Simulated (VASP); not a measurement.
# SnO in VASP: a series of runs

Runs on SnO. Level: PBE+D3(BJ). Tasks: single point.

Everything below comes from runs of VASP 6.6.1. Logs are shortened: lines on timing, memory, paths and dates and some standing lists are left out, and cuts for length are marked.

### 1 The cell of the first run

The cell holds a slab with vacuum, 8 atoms: a = 3.820 Å, b = 3.820 Å, c = 22.226 Å, α = 90.00°, β = 90.00°, γ = 90.00°.

### 2 Single point, PBE+D3(BJ) (layers slid over each other)

INCAR

```
ALGO = Normal
DIPOL = 0.5 0.5 0.408
EDIFF = 1E-6
ENCUT = 520
GGA = PE
GGA_COMPAT = False
IDIPOL = 3
ISIF = 2
ISMEAR = 0
IVDW = 12
LASPH = True
LCHARG = False
LDIPOL = True
LREAL = False
LWAVE = False
NBANDS = 50
NELM = 120
NELMDL = -8
PREC = Accurate
SIGMA = 0.05
```

KPOINTS

```
k-points
0
Gamma
  7 7 1
```

POSCAR

```
SnO
1.0
    3.8201708766      0.0000000000      0.0000000000
    0.0000000000      3.8201708766      0.0000000000
    0.0000000000      0.0000000000     22.2260720666
Sn O
4 4
Direct
    0.5000000000      0.0000000000      0.2024649244
    0.0000000000      0.5000000000      0.3087831270
    0.3750000000      0.8750000000      0.5067488308
    0.8750000000      0.3750000000      0.6130670334
    0.0000000000      0.0000000000      0.2556240257
    0.5000000000      0.5000000000      0.2556240257
    0.8750000000      0.8750000000      0.5599079321
    0.3750000000      0.3750000000      0.5599079321
```

Potentials or basis: VASP PAW PBE potentials, release 64 (Sn_d, O).

Command:

```sh
$ cat potpaw_PBE.64/Sn_d/POTCAR potpaw_PBE.64/O/POTCAR > POTCAR
$ mpirun -np 1 vasp_std > vasp.out
```

OUTCAR:

```text
EDIFF = 1E-6
   ENCUT = 520
   GGA = PE
   ISIF = 2
   ISMEAR = 0
   IVDW = 12
   LASPH = True
   LREAL = False
   NELM = 120
   NELMDL = -8
   PREC = Accurate
 IVDW          = 12

 ion  position               nearest neighbor table
   1  0.500  0.000  0.202-   5 2.25   6 2.25   6 2.25   5 2.25   2 3.59   2 3.59   2 3.59   2 3.59

   2  0.000  0.500  0.309-   5 2.25   6 2.25   5 2.25   6 2.25   1 3.59   1 3.59   1 3.59   1 3.59

   3  0.375  0.875  0.507-   7 2.25   8 2.25   8 2.25   7 2.25   4 3.59   4 3.59   4 3.59   4 3.59

   4  0.875  0.375  0.613-   7 2.25   8 2.25   7 2.25   8 2.25   3 3.59   3 3.59   3 3.59   3 3.59

   5  0.000  0.000  0.256-   2 2.25   2 2.25   1 2.25   1 2.25
   6  0.500  0.500  0.256-   2 2.25   2 2.25   1 2.25   1 2.25
   7  0.875  0.875  0.560-   4 2.25   4 2.25   3 2.25   3 2.25
   8  0.375  0.375  0.560-   4 2.25   4 2.25   3 2.25   3 2.25

  LATTYP: Found a simple tetragonal cell.
 ALAT       =     3.8201708766
 C/A-ratio  =     5.8180832179

  Lattice vectors:

 A1 = (   3.8201708766,   0.0000000000,   0.0000000000)
 A2 = (   0.0000000000,   3.8201708766,   0.0000000000)
 A3 = (   0.0000000000,   0.0000000000,  22.2260720666)

Analysis of symmetry for initial positions (statically):
=====================================================================
 Subroutine PRICEL returns:
 Original cell was already a primitive cell.

 Routine SETGRP: Setting up the symmetry group for a
 simple tetragonal supercell.

 Subroutine GETGRP returns: Found  4 space group operations
 (whereof  1 operations were pure point group operations)
 out of a pool of 16 trial point group operations.

The static configuration has the point symmetry C_1 .
 The point group associated with its full space group is C_2h.

Analysis of symmetry for dynamics (positions and initial velocities):
=====================================================================
 Subroutine PRICEL returns:
 Original cell was already a primitive cell.

 Routine SETGRP: Setting up the symmetry group for a
 simple tetragonal supercell.

 Subroutine GETGRP returns: Found  4 space group operations
 (whereof  1 operations were pure point group operations)
 out of a pool of 16 trial point group operations.

The dynamic configuration has the point symmetry C_1 .
 The point group associated with its full space group is C_2h.

 Subroutine INISYM returns: Found  4 space group operations
 (whereof  1 operations are pure point group operations),
 and found     1 'primitive' translations

----------------------------------------------------------------------------------------

                                     Primitive cell

  volume of cell :     324.3608

  direct lattice vectors                    reciprocal lattice vectors
     3.820170877  0.000000000  0.000000000     0.261768395  0.000000000  0.000000000
     0.000000000  3.820170877  0.000000000     0.000000000  0.261768395  0.000000000
     0.000000000  0.000000000 22.226072067     0.000000000  0.000000000  0.044992205

  length of vectors
     3.820170877  3.820170877 22.226072067     0.261768395  0.261768395  0.044992205

  position of ions in fractional coordinates (direct lattice)
     0.500000000  0.000000000  0.202464924
     0.000000000  0.500000000  0.308783127
     0.375000000  0.875000000  0.506748831
     0.875000000  0.375000000  0.613067033
     0.000000000  0.000000000  0.255624026
     0.500000000  0.500000000  0.255624026
     0.875000000  0.875000000  0.559907932
     0.375000000  0.375000000  0.559907932

  ion indices of the primitive-cell ions
   primitive index   ion index
                 1           1
                 2           2
                 3           3
                 4           4
                 5           5
                 6           6
                 7           7
                 8           8

----------------------------------------------------------------------------------------

 KPOINTS: k-points

Automatic generation of k-mesh.
 Grid dimensions read from file:
 generate k-points for:    7    7    1

 Generating k-lattice:

  Cartesian coordinates                     Fractional coordinates (reciprocal lattice)
     0.037395485  0.000000000  0.000000000     0.142857143  0.000000000  0.000000000
     0.000000000  0.037395485  0.000000000     0.000000000  0.142857143  0.000000000
     0.000000000  0.000000000  0.044992205     0.000000000  0.000000000  1.000000000

  Length of vectors
     0.037395485  0.037395485  0.044992205

  Shift w.r.t. Gamma in fractional coordinates (k-lattice)
     0.000000000  0.000000000  0.000000000

 Subroutine IBZKPT returns following result:
 ===========================================

 Found     16 irreducible k-points:

 Following reciprocal coordinates:
            Coordinates               Weight
  0.000000  0.000000  0.000000      1.000000
  0.142857  0.000000  0.000000      4.000000
  0.285714  0.000000  0.000000      4.000000
  0.428571  0.000000  0.000000      4.000000
  0.142857  0.142857  0.000000      2.000000
 -0.142857  0.142857  0.000000      2.000000
[... 8 lines left out ...]
  0.428571  0.428571  0.000000      2.000000
 -0.428571  0.428571  0.000000      2.000000
   k-points           NKPTS =     16   k-points in BZ     NKDIM =     16   number of bands    NBANDS=     50
   number of dos      NEDOS =    301   number of ions     NIONS =      8
   total plane-waves  NPLWV = 131712
   dimension x,y,z NGX =    28 NGY =   28 NGZ =  168
   dimension x,y,z NGXF=    56 NGYF=   56 NGZF=  336
   ions per type =               4   4
   NGX,Y,Z   is equivalent  to a cutoff of  12.19, 12.19, 12.57 a.u.
   NGXF,Y,Z  is equivalent  to a cutoff of  24.37, 24.37, 25.13 a.u.
 SYSTEM =  unknown system
   PREC   = accura    normal or accurate (medium, high low for compatibility)
   ISTART =      0    job   : 0-new  1-cont  2-samecut
   ICHARG =      2    charge: 1-file 2-atom 10-const
   ISPIN  =      1    spin polarized calculation?
   LNONCOLLINEAR =      F non collinear calculations
   LSORBIT =      F    spin-orbit coupling
   LASPH  =      T    aspherical Exc in radial PAW
   ENCUT  =  520.0 eV  38.22 Ry    6.18 a.u.   7.10  7.10 41.33*2*pi/ulx,y,z
   NELM   =    120;   NELMIN=  2; NELMDL= -8     # of ELM steps
   EDIFF  = 0.1E-05   stopping-criterion for ELM
   LREAL  =      F    real-space projection
   EDIFFG = 0.1E-04   stopping-criterion for IOM
   NSW    =      0    number of steps for IOM
   IBRION =     -1    ionic relax: 0-MD 1-quasi-New 2-CG
   NFREE  =      0    steps in history (QN), initial steepest desc. (CG)
   ISIF   =      2    stress and relaxation
   ISYM   =      2    0-nonsym 1-usesym 2-fastsym
   POTIM  = 0.5000    time-step for ionic-motion
   TEBEG  =    0.0;   TEEND  =   0.0 temperature during run
   PSTRESS=    0.0 pullay stress
   NELECT =      80.0000    total number of electrons
   NUPDOWN=      -1.0000    fix difference up-down
   EMIN   =  10.00;   EMAX   =-10.00  energy-range for DOS
   EFERMI =   0.00;   METHOD = LEGACY
   ISMEAR =     0;   SIGMA  =   0.05  broadening in eV -4-tet -1-fermi 0-gaus
   EFERMI_NEDOS =   21; number of points for ismear=-14 and -15
   IALGO  =     38    algorithm
   IMIX   =      4    mixing-type and parameters
     AMIX     =   0.40;   BMIX     =  1.00
     AMIX_MAG =   1.60;   BMIX_MAG =  1.00
  volume/ion in A,a.u.               =      40.55       273.61
  Fermi-wavevector in a.u.,A,eV,Ry     =   1.026665  1.940115 14.341097  1.054041
  Thomas-Fermi vector in A             =   2.160570
   LORBIT       =      0    0 simple, 1 ext, 2 COOP (PROOUT), +10 PAW based schemes
   GGA     = PE    functional components
   LHFCALC =     F    Hartree Fock is set to
   AEXX    =    0.0000 exact exchange contribution
   IVDW    =    12    specifies the selected vdW correction
   LEPSILON=     F    determine dielectric tensor
   LRPA    =     F    only Hartree local field effects (RPA)
 non-spin polarized calculation
 Gauss-broadening in eV      SIGMA  =   0.05
  energy-cutoff  :      520.00
  volume of cell :      324.36
 maximum number of plane-waves:      8769
   NGX = 15   NGY = 15   NGZ = 83

 dipolmoment           0.000000      0.000000      0.000000 electrons x Angstroem

 number of electron      79.9999970 magnetization

 dipolmoment           0.000000      0.000000     -0.000000 electrons x Angstroem

 Free energy of the ion-electron system (eV)
  ---------------------------------------------------
  ext. energy  EPLUGINS =         0.00000000
  ---------------------------------------------------
  free energy    TOTEN  =       -45.18395113 eV

  energy without entropy =      -45.18395113  energy(sigma->0) =      -45.18395113

 E-fermi :   0.0138     XC(G=0):  -5.3495

 val. band max:       -0.2743813365   @ k =  -0.1429   0.1429   0.0000
 cond. band min:       2.3271654278   @ k =   0.0000   0.0000   0.0000
 fundamental gap:      2.6015467643
 Fermi energy:         0.0137858222

 k-point     1 :       0.0000    0.0000    0.0000
  band No.  band energies     occupation
      1     -21.0595      2.00000
      2     -21.0594      2.00000
      3     -20.6989      2.00000
      4     -20.6988      2.00000
      5     -20.6608      2.00000
      6     -20.6608      2.00000
[... 42 lines left out ...]
     49       5.1914      0.00000
     50       5.2075      0.00000

 k-point     2 :       0.1429    0.0000    0.0000
  band No.  band energies     occupation
      1     -21.0505      2.00000
      2     -21.0505      2.00000
      3     -20.6995      2.00000
      4     -20.6994      2.00000
      5     -20.6626      2.00000
      6     -20.6625      2.00000
[... 42 lines left out ...]
     49       5.3680      0.00000
     50       5.4778      0.00000

 k-point     3 :       0.2857    0.0000    0.0000
  band No.  band energies     occupation
      1     -21.0255      2.00000
      2     -21.0255      2.00000
      3     -20.7957      2.00000
      4     -20.7957      2.00000
      5     -20.6670      2.00000
      6     -20.6669      2.00000
[... 42 lines left out ...]
     49       5.6000      0.00000
     50       5.7740      0.00000

 k-point     4 :       0.4286    0.0000    0.0000
  band No.  band energies     occupation
      1     -20.9816      2.00000
      2     -20.9816      2.00000
      3     -20.9068      2.00000
      4     -20.9067      2.00000
      5     -20.6700      2.00000
      6     -20.6699      2.00000
[... 575 lines left out ...]
 k-point    15 :       0.4286    0.4286    0.0000
  band No.  band energies     occupation
      1     -21.0002      2.00000
      2     -21.0000      2.00000
      3     -20.9862      2.00000
      4     -20.9860      2.00000
      5     -20.6655      2.00000
      6     -20.6654      2.00000
[... 42 lines left out ...]
     49       5.9732      0.00000
     50       6.2327      0.00000

 k-point    16 :      -0.4286    0.4286    0.0000
  band No.  band energies     occupation
      1     -21.0002      2.00000
      2     -21.0000      2.00000
      3     -20.9863      2.00000
      4     -20.9860      2.00000
      5     -20.6655      2.00000
      6     -20.6655      2.00000
[... 42 lines left out ...]
     49       5.9700      0.00000
     50       6.2598      0.00000

------------------------ aborting loop because EDIFF is reached ----------------------------------------

 vacuum level on the upper side and lower side of the slab       (xc-potential included)        -0.192        -0.192

 Edisp (eV)   -1.22295

 E8    (eV) :    -0.5408

  FORCE on cell =-STRESS in cart. coord.  units (eV):
  Direction    XX          YY          ZZ          XY          YZ          ZX
  --------------------------------------------------------------------------------------
  -------------------------------------------------------------------------------------
  Total       0.13517     0.13517    -0.26503     0.00735     0.06532     0.06532
  in kB       0.66767     0.66767    -1.30910     0.03632     0.32266     0.32266
  external pressure =        0.01 kB  Pullay stress =        0.00 kB

 VOLUME and BASIS-vectors are now :
 -----------------------------------------------------------------------------
  energy-cutoff  :      520.00
  volume of cell :      324.36
      direct lattice vectors                 reciprocal lattice vectors
     3.820170877  0.000000000  0.000000000     0.261768395  0.000000000  0.000000000
     0.000000000  3.820170877  0.000000000     0.000000000  0.261768395  0.000000000
     0.000000000  0.000000000 22.226072067     0.000000000  0.000000000  0.044992205

 POSITION                                       TOTAL-FORCE (eV/Angst)
 -----------------------------------------------------------------------------------
      1.91009      0.00000      4.50000        -0.001317     -0.001317     -0.082611
      0.00000      1.91009      6.86304        -0.004677     -0.004677      0.169627
      1.43256      3.34265     11.26304         0.004677      0.004677     -0.169627
      3.34265      1.43256     13.62607         0.001317      0.001317      0.082611
      0.00000      0.00000      5.68152         0.002605     -0.007421      0.008467
      1.91009      1.91009      5.68152        -0.007421      0.002605      0.008467
      3.34265      3.34265     12.44455         0.007421     -0.002605     -0.008467
      1.43256      1.43256     12.44455        -0.002605      0.007421     -0.008467
 -----------------------------------------------------------------------------------
    total drift:                               -0.000000     -0.000000     -0.000003

  FREE ENERGIE OF THE ION-ELECTRON SYSTEM (eV)
  ---------------------------------------------------
  free  energy   TOTEN  =       -46.4069026594 eV

  energy  without entropy=      -46.4069026594  energy(sigma->0) =      -46.40690266

 vacuum level on the upper side and lower side of the slab         4.769         4.769
```

It took 6 min on 1 thread of Oxide Virtual Turin-like, shared host; peak memory 0.42 GiB.

Results:

| Quantity | Value |
| --- | --- |
| Free energy | -46.4069 eV |
| Largest force | 0.170 eV/Å |
| Band gap on the k mesh | 2.60 eV (least direct gap 2.62 eV) |
| Dispersion energy per atom | -0.153 eV |

Forces on the atoms (eV/Å):
```
Sn  -0.001 -0.001 -0.083
Sn  -0.005 -0.005  0.170
Sn   0.005  0.005 -0.170
Sn   0.001  0.001  0.083
O    0.003 -0.007  0.008
O   -0.007  0.003  0.008
O    0.007 -0.003 -0.008
O   -0.003  0.007 -0.008
```

Caveat: the cell differs from its parent crystal (layers slid over each other); spin-orbit coupling is left out, which moves the levels of the heavy elements.

### 3 Single point, PBE+D3(BJ)

INCAR

```
SYSTEM = SnO
ALGO     = Normal         ! electronic algorithm
DIPOL    = 0.5 0.5 0.408
EDIFF    = 1E-6           ! SCF threshold, eV
ENCUT    = 520            ! plane-wave cutoff, eV
GGA      = PE             ! functional
GGA_COMPAT= .FALSE.      
IDIPOL   = 3            
ISIF     = 2              ! what is computed and relaxed
ISMEAR   = 0              ! smearing method
IVDW     = 12             ! dispersion correction
LASPH    = .TRUE.         ! aspherical terms in the spheres
LCHARG   = .TRUE.         ! write CHGCAR
LDIPOL   = .TRUE.       
LELF     = .TRUE.         ! ELF
LREAL    = .FALSE.        ! projectors in reciprocal space
LVACPOTAV= .TRUE.       
LVHAR    = .TRUE.       
LWAVE    = .FALSE.        ! write WAVECAR
NBANDS   = 50             ! bands
NELM     = 120            ! most SCF steps
NELMDL   = -8           
PREC     = Accurate       ! precision mode
SIGMA    = 0.05           ! smearing width, eV
```

KPOINTS

```
k-points
0
G
  7 7 1
  0 0 0
```

POSCAR

```
SnO
1.0
    3.8201708766      0.0000000000      0.0000000000
    0.0000000000      3.8201708766      0.0000000000
    0.0000000000      0.0000000000     22.2260720666
Sn O
4 4
Direct
    0.5000000000      0.0000000000      0.2024649244
    0.0000000000      0.5000000000      0.3087831270
    0.2500000000      0.7500000000      0.5067488308
    0.7500000000      0.2500000000      0.6130670334
    0.0000000000      0.0000000000      0.2556240257
    0.5000000000      0.5000000000      0.2556240257
    0.7500000000      0.7500000000      0.5599079321
    0.2500000000      0.2500000000      0.5599079321
```

Potentials or basis: VASP PAW PBE potentials, release 64 (Sn_d, O).

Command:

```sh
$ cat potpaw_PBE.64/Sn_d/POTCAR potpaw_PBE.64/O/POTCAR > POTCAR
$ mpirun -np 1 vasp_std > vasp.out
```

It took 8.1 min on 1 thread of Oxide Virtual Turin-like, shared host; peak memory 0.43 GiB.

It converged, with:

```yaml
Free_energy: -46.3913 eV
Largest_force: 0.140 eV/Å
Band_gap_on_the_k_mesh: 2.58 eV (least direct gap 2.61 eV)
Dispersion_energy_per_atom: -0.153 eV
```

Forces in eV/Å, atoms in the order of the input:
```
Sn  -0.002 -0.002 -0.084
Sn  -0.011 -0.011  0.139
Sn   0.011  0.011 -0.139
Sn   0.002  0.002  0.084
O    0.005 -0.013  0.005
O   -0.013  0.005  0.005
O    0.013 -0.005 -0.005
O   -0.005  0.013 -0.005
```

Levels at points of the mesh, in eV from the valence-band top:
| k point | band 36 | band 37 | band 38 | band 39 | band 40 | band 41 | band 42 | band 43 | band 44 | band 45 |
| --- | --- | --- | --- | --- | --- | --- | --- | --- | --- | --- |
| (0.00, 0.00, 0.00) | -1.89 | -1.89 | -1.89 | -0.50 | -0.03 | 2.58 | 2.92 | 2.92 | 3.73 | 4.92 |

Caveat: spin-orbit coupling is left out, which moves the levels of the heavy elements.
